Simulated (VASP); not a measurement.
A run of VASP 6.6.1:

Contents of INCAR:

```
SYSTEM = SnSe
PREC = Accurate
ENCUT = 500
EDIFF = 1E-7
ISMEAR = 0
SIGMA = 0.01
LREAL = .FALSE.
LASPH = .TRUE.
NELM = 120
ALGO = Normal
ISIF = 3
LWAVE = .FALSE.
LCHARG = .FALSE.
IBRION = 2
NSW = 80
EDIFFG = -0.001
PSTRESS = 300.0
GGA_COMPAT = .FALSE.
NELMIN = 4
```

Contents of KPOINTS:

```
regular mesh
0
G
  12 12 12
  0 0 0
```

POSCAR

```
SnSe
1.0
    0.0000000000      2.6877098402      2.6877098402
    2.6877098402      0.0000000000      2.6877098402
    2.6877098402      2.6877098402      0.0000000000
Sn Se
1 1
Direct
    0.0000000000      0.0000000000      0.0000000000
    0.5000000000      0.5000000000      0.5000000000
```

Potentials or basis: VASP PAW LDA potentials, release 64 (Sn_d, Se).

Run with:

```console
$ cat potpaw_LDA.64/Sn_d/POTCAR potpaw_LDA.64/Se/POTCAR > POTCAR
$ mpirun -np 1 vasp_std > vasp.out
```

Hardware: 1 thread of AMD EPYC (Zen 4), with other jobs on the host.

Q: Estimate the wall time of this run.

A: It took 74 s on 1 thread of AMD EPYC (Zen 4) (shared host), peak memory 0.14 GiB. Counts: scf iterations 25, k points 72, ion steps 3.
